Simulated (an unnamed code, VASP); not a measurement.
**MgO in VASP and in the unnamed code**

INCAR

```
SYSTEM = MgO
ALGO     = Normal         ! electronic algorithm
EDIFF    = 1E-6           ! SCF threshold, eV
ENCUT    = 600            ! plane-wave cutoff, eV
GGA      = PE             ! functional
GGA_COMPAT= .False.      
ISIF     = 2              ! what is computed and relaxed
ISMEAR   = 0              ! smearing method
LASPH    = .True.         ! aspherical terms in the spheres
LCHARG   = .False.        ! write CHGCAR
LREAL    = .False.        ! projectors in reciprocal space
LWAVE    = .False.        ! write WAVECAR
NBANDS   = 46             ! bands
NELM     = 120            ! most SCF steps
PREC     = Accurate       ! precision mode
SIGMA    = 0.01           ! smearing width, eV
```

Contents of KPOINTS:

```
k-points
0
Gamma
  2 2 2
  0 0 0
```

Contents of POSCAR:

```
MgO
1.0
    0.0000000000      4.2535896556     -4.2535896556
    4.2535896556      4.2535896556      0.0000000000
    4.2535896556      0.0000000000     -4.2535896556
Mg O
8 8
Direct
    0.5000000000      0.5000000000      0.0000000000
    0.5000000000      0.0000000000      0.0000000000
    1.0000000000      0.5000000000      0.0000000000
    1.0000000000      0.0000000000      0.0000000000
    0.5000000000      0.5000000000      0.5000000000
    0.5000000000      0.0000000000      0.5000000000
    1.0000000000      0.5000000000      0.5000000000
    1.0000000000      0.0000000000      0.5000000000
    0.2500000000      0.7500000000      0.2500000000
    0.2500000000      0.2500000000      0.2500000000
    0.7500000000      0.7500000000      0.2500000000
    0.7500000000      0.2500000000      0.2500000000
    0.2500000000      0.7500000000      0.7500000000
    0.2500000000      0.2500000000      0.7500000000
    0.7500000000      0.7500000000      0.7500000000
    0.7500000000      0.2500000000      0.7500000000
```

Input for the unnamed code:

```yaml
crystal:
  lattice:
    - [0.0, 4.2535896556, -4.2535896556]
    - [4.2535896556, 4.2535896556, 0.0]
    - [4.2535896556, 0.0, -4.2535896556]
  atoms:
    - { symbol: Mg, position: [0.5, 0.5, 0.0] }
    - { symbol: Mg, position: [0.5, 0.0, 0.0] }
    - { symbol: Mg, position: [1.0, 0.5, 0.0] }
    - { symbol: Mg, position: [1.0, 0.0, 0.0] }
    - { symbol: Mg, position: [0.5, 0.5, 0.5] }
    - { symbol: Mg, position: [0.5, 0.0, 0.5] }
    - { symbol: Mg, position: [1.0, 0.5, 0.5] }
    - { symbol: Mg, position: [1.0, 0.0, 0.5] }
    - { symbol: O, position: [0.25, 0.75, 0.25] }
    - { symbol: O, position: [0.25, 0.25, 0.25] }
    - { symbol: O, position: [0.75, 0.75, 0.25] }
    - { symbol: O, position: [0.75, 0.25, 0.25] }
    - { symbol: O, position: [0.25, 0.75, 0.75] }
    - { symbol: O, position: [0.25, 0.25, 0.75] }
    - { symbol: O, position: [0.75, 0.75, 0.75] }
    - { symbol: O, position: [0.75, 0.25, 0.75] }
basis:
  ecutwfc: 420
  xc_grid: 2
kpoints:
  mp_grid: { grid: [2, 2, 2], shift: [0.0, 0.0, 0.0] }
hamiltonian:
  xc: pbe
scf:
  occupations: { method: gaussian, width: 0.01 }
output:
  forces: true
  eigenvalues: true
  stress: true
```

Alike in both runs: task single point; functional PBE; k mesh 2 × 2 × 2; occupations gaussian, width 0.01 eV; no spin polarisation.

|  | VASP | unnamed code |
| --- | --- | --- |
| version | VASP 6.6.1 | unnamed code |
| potentials or method | VASP PAW PBE potentials, release 64 (Mg, O) | scalar-relativistic, plane waves, PAW |
| plane-wave cutoff (eV) | 600 | 420 |
| valence electrons in the cell | 64 | 128 |

|  | VASP | unnamed code | unnamed code less VASP |
| --- | --- | --- | --- |
| gap on the k mesh at the Fermi level (eV) | 4.44 | 4.45 | +0.015 |
| pressure (GPa) | -0.9 | 0.1 | +0.97 |

VASP's potentials hold 64 valence electrons a cell and the unnamed code's 128, so a difference there can come from the potentials and not from the codes.

The k mesh is coarse, so the values compare programs but aren't converged.

Cost of the runs:

- unnamed code: 2.1 s of wall time on 4 threads of an AMD EPYC (Zen 3), started by `dft run input.yaml --threads 4 --pin off --max-ram 8192MiB --backend cpu --events-out ev --progress --plain --runs-dir out`.

Each time is that of a single run on a host shared with other jobs, which can slow it. A run may also have computed things that aren't shown. The unnamed code was a development build. These times show the scale of the cost.
